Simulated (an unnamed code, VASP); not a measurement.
## Two plane-wave programs on Be2ZnTe2O

INCAR

```
PREC     = Accurate       # precision mode
ENCUT    = 600            # plane-wave cutoff, eV
EDIFF    = 1E-6           # SCF threshold, eV
ISMEAR   = 0              # smearing method
SIGMA    = 0.1            # smearing width, eV
LREAL    = False          # projectors in reciprocal space
LASPH    = True           # aspherical terms in the spheres
NELM     = 80             # most SCF steps
ALGO     = Normal         # electronic algorithm
ISIF     = 3              # what is computed and relaxed
LWAVE    = False          # write WAVECAR
LCHARG   = False          # write CHGCAR
GGA      = PE             # functional
IBRION   = 2              # ionic algorithm
NSW      = 90             # ionic steps
EDIFFG   = -0.04          # ionic threshold
```

KPOINTS

```
Automatic mesh
0
Gamma
  6 6 4
```

The input POSCAR:

```
Be2ZnTe2O
1.0
    5.0268020800      0.0000000000      0.0000000000
   -2.5134010400      4.3533383000      0.0000000000
    0.0000000000      0.0000000000      5.2840026600
Be Zn Te O
2 1 2 1
Direct
    0.3333333300      0.6666666700      0.0000000000
    0.6666666700      0.3333333300      0.0000000000
    0.0000000000      0.0000000000      0.5000000000
    0.3333333300      0.6666666700      0.5000000000
    0.6666666700      0.3333333300      0.5000000000
    0.0000000000      0.0000000000      0.0000000000
```

Input for the unnamed code:

```yaml
crystal:
  lattice:
    - [5.02680208, 0.0, 0.0]
    - [-2.51340104, 4.3533383, 0.0]
    - [0.0, 0.0, 5.28400266]
  atoms:
    - { symbol: Be, position: [0.33333333, 0.66666667, 0.0] }
    - { symbol: Be, position: [0.66666667, 0.33333333, 0.0] }
    - { symbol: Zn, position: [0.0, 0.0, 0.5] }
    - { symbol: Te, position: [0.33333333, 0.66666667, 0.5] }
    - { symbol: Te, position: [0.66666667, 0.33333333, 0.5] }
    - { symbol: O, position: [0.0, 0.0, 0.0] }
basis:
  ecutwfc: 420
kpoints:
  mp_grid: { grid: [6, 6, 4] }
hamiltonian:
  xc: pbe
scf:
  occupations: { method: gaussian, width: 0.1 }
  lower_state_search: "off"
output:
  forces: true
  stress: true
  eigenvalues: true
relax:
  adjacent_minimum: "off"
  f_tol: 0.04
  max_steps: 70
  cell: { stress_tol: 0.4 }
```

Alike in both runs: task relaxation of cell and atoms; functional PBE; k mesh 6 × 6 × 4; occupations gaussian, width 0.1 eV; no spin polarisation.

|  | VASP | unnamed code |
| --- | --- | --- |
| version | VASP 6.6.1 | unnamed code |
| potentials or method | VASP PAW PBE potentials, release 64 (Be, Zn, Te, O), cutoff 600 eV | scalar-relativistic, plane waves, PAW |
| valence electrons in the cell | 34 | 54 |

|  | VASP | unnamed code | unnamed code less VASP |
| --- | --- | --- | --- |
| relaxed volume (Å³/atom) | 26.14 | 31.50 | +5.356 |
| relaxed cell length with the largest relative difference (Å) | 6.604 | 7.279 | +0.6752 |

One of these differences is far larger than is usual between the two programs; its cause wasn't traced. VASP's potentials hold 34 valence electrons a cell and the unnamed code's 54, so a difference there can come from the potentials and not from the codes.

Spin-orbit coupling is off throughout. Noted on VASP's run: the volume moved by over 15 %.

How long it took:

- unnamed code: 161 s of wall time on 1 thread of an Intel Xeon Platinum 8259CL (Skylake/Cascade Lake), started by `dft run input.yaml --threads 1 --pin off --max-ram 2560MiB --backend cpu --events-out ev --progress --plain --runs-dir out`.

Each time is that of a single run on a host shared with other jobs, which can slow it. The unnamed code's time covers its whole relaxation, of 21 steps. The unnamed code was a development build. These times show the scale of the cost.
